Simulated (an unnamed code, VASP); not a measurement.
# One calculation of V, two programs

File INCAR:

```
ALGO = Normal ; EDIFF = 1E-6
ENCUT = 520 ; ISIF = 2
ISMEAR = 1 ; LASPH = T
LCHARG = F ; LREAL = F
LWAVE = F ; NBANDS = 12
NELM = 80 ; PREC = Accurate
SIGMA = 0.03
```

Contents of KPOINTS:

```
k-points
0
Gamma
  15 15 15
```

Contents of POSCAR:

```
V
1.0
   -1.4636513664      1.4636513664      1.4636513664
    1.4636513664     -1.4636513664      1.4636513664
    1.4636513664      1.4636513664     -1.4636513664
V
1
Direct
    0.0000000000      0.0000000000      0.0000000000
```

Input for the unnamed code:

```yaml
crystal:
  lattice:
    - [-1.4636513664, 1.4636513664, 1.4636513664]
    - [1.4636513664, -1.4636513664, 1.4636513664]
    - [1.4636513664, 1.4636513664, -1.4636513664]
  atoms:
    - { symbol: V, position: [0.0, 0.0, 0.0] }
hamiltonian:
  xc: lda
  pseudopotentials:
    kind: paw
    paw:
      V: "pseudopotentials/V.paw"
basis:
  ecutwfc: 420
  fft_grid_basis: typed
kpoints:
  mp_grid: { grid: [15, 15, 15], shift: [0, 0, 0] }
magnetization:
  spin_polarized: false
scf:
  occupations: { method: methfessel_paxton, width: 0.03 }
  lower_state_search: "off"
output:
  stress: true
```

Alike in both runs: task single point; functional LDA; k mesh 15 × 15 × 15; occupations methfessel-paxton of order 1, width 0.03 eV; no spin polarisation.

|  | VASP | unnamed code |
| --- | --- | --- |
| version | VASP 6.6.1 | unnamed code |
| potentials or method | VASP PAW LDA potentials, release 64 (V_sv), cutoff 520 eV | plane waves (420 eV) with PAW, scalar-relativistic |
| valence electrons in the cell | 13 | 13 |

The unnamed code gave:

* pressure (GPa): -0.5

Problem. Which values does VASP return?

Solution. Pressure (GPa): 0.1.

LDA's correlation is that of Perdew and Zunger in VASP and of Perdew and Wang (1992) in the unnamed code.

How long it took:

- unnamed code: 0.59 s of wall time on 2 threads of an Arm Neoverse V2, started by `dft run input.yaml --threads 2 --pin off --max-ram 5120MiB --backend cpu --events-out ev --progress --plain --runs-dir out`.

Each run was timed once on a shared host, so it is rough. A run may also have computed things that aren't shown. The unnamed code was a development build. These times show the scale of the cost.
